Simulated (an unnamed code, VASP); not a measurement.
## Bi: VASP beside the unnamed code

INCAR

```
SYSTEM = Bi
  PREC = Accurate
  ENCUT = 520
  EDIFF = 1E-8
  ISMEAR = -1
  SIGMA = 0.08
  LREAL = .False.
  LASPH = .True.
  NELM = 100
  ALGO = Normal
  ISIF = 2
  LWAVE = .False.
  LCHARG = .False.
  GGA = PS
  LEFG = .True.
  NBANDS = 22
```

Contents of KPOINTS:

```
Automatic mesh
0
Gamma
  9 9 3
  0 0 0
```

Contents of POSCAR:

```
Bi
1.0
    4.5390002997     -0.0226950015     -0.0226950015
   -2.2891545977      3.9422370682     -0.0083069471
   -0.0591450000     -0.0591450000     11.8290000000
Bi
2
Direct
    0.3333333333      0.6666666667      0.2500000000
    0.6666666667      0.3333333333      0.7500000000
```

Input for the unnamed code:

```yaml
crystal:
  lattice:
    - [4.5390002997, -0.0226950015, -0.0226950015]
    - [-2.2891545977, 3.9422370682, -0.0083069471]
    - [-0.059145, -0.059145, 11.829]
  atoms:
    - { symbol: Bi, position: [0.3333333333, 0.6666666667, 0.25] }
    - { symbol: Bi, position: [0.6666666667, 0.3333333333, 0.75] }
kpoints:
  mp_grid: { grid: [9, 9, 3] }
scf:
  occupations: { method: fermi_dirac, width: 0.08 }
hamiltonian:
  xc: pbesol
  pseudopotentials: { kind: paw }
output:
  forces: true
  stress: true
  eigenvalues: true
  efg: { contact_densities: true }
```

Change from the starting cell: equal xy, yz and zx shear strains of -1 %, PAW files.

Alike in both runs: task electric field gradients; functional PBEsol; k mesh 9 × 9 × 3; occupations fermi-dirac, width 0.08 eV; no spin polarisation.

|  | VASP | unnamed code |
| --- | --- | --- |
| version | VASP 6.6.1 | unnamed code |
| potentials or method | VASP PAW PBE potentials, release 64 (Bi_d) | PAW with the unnamed code's default frozen-core files, scalar-relativistic |
| plane-wave cutoff (eV) | 520 | 420 |
| valence electrons in the cell | 30 | 30 |

VASP gave:

```
pressure (GPa)                                                : -3.5
traceless stress, the component that is largest in VASP (GPa) : 3.08
size of Vzz on the site where it differs most (V/Å²)          : 225.6
```

**Question.** Which values does the unnamed code return?

**Answer.** Pressure (GPa): -3.4; traceless stress, the component that is largest in VASP (GPa): 3.08; size of Vzz on the site where it differs most (V/Å²): 225.1.

VASP's potentials were made for PBE, not for PBEsol.

Neither program's run includes spin-orbit coupling.

How long it took:

- unnamed code: 17 s of wall time on 1 thread of an Intel Xeon Platinum 8488C (Sapphire Rapids), started by `dft run input.yaml --threads 1 --pin off --max-ram 3072MiB --backend cpu --events-out ev --progress --plain --runs-dir out`.

Each time is that of a single run on a host shared with other jobs, which can slow it. A run may also have computed things that aren't shown. The unnamed code was a development build. These times show the scale of the cost.
